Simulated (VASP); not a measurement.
Wanted: the native input for a VASP 6.6.1 run.

- Task: electric field gradients
- Functional: PBE
- Potentials or basis: VASP PAW PBE potentials, release 64 (Cl)
- Cutoff: 520 eV
- k mesh: 19 × 19 × 10
- Occupations: fermi-dirac, width 0.03 eV
- Spin: no spin polarisation
- Dipole correction: no
- Further INCAR settings: ALGO = Normal; EDIFF = 1e-08; NBANDS = 14

The structure of Cl lies in POSCAR:

```
Cl
1.0
    3.6924405461      0.0000000000      0.0000000000
   -1.8462202730      3.1977473149      0.0000000000
    0.0000000000      0.0000000000      3.9502068522
Cl
2
Direct
    0.3333333333      0.6666666667      0.2500000000
    0.6666666667      0.3333333333      0.7500000000
```

One way to write it, as run:

INCAR

```
SYSTEM = Cl
PREC = Accurate
ENCUT = 520
EDIFF = 1E-8
ISMEAR = -1
SIGMA = 0.03
LREAL = .False.
LASPH = .True.
NELM = 80
ALGO = Normal
ISIF = 2
LWAVE = .False.
LCHARG = .False.
GGA = PE
LEFG = .True.
NBANDS = 14
```

KPOINTS

```
Automatic mesh
0
Gamma
  19 19 10
  0 0 0
```

Potentials or basis: VASP PAW PBE potentials, release 64 (Cl).

Launch:

```console
$ cat potpaw_PBE.64/Cl/POTCAR > POTCAR
$ mpirun -np 1 vasp_std > vasp.out
```

Results of the run:

The pressure is -0.7 GPa. The band gap on the k mesh is zero (bands 7 and 8 overlap by 1.83 eV) and the largest electric field gradient by atom is Cl +138.3 V/Å².

Caveat: without QUAD_EFG the Cq values of the log hold for a quadrupole moment of 1 mb, not for the nuclei.

Run time: 96 s on 1 thread of Intel(R) Xeon(R) Platinum 8488C (Sapphire Rapids), on a shared host, peak memory 0.23 GiB.
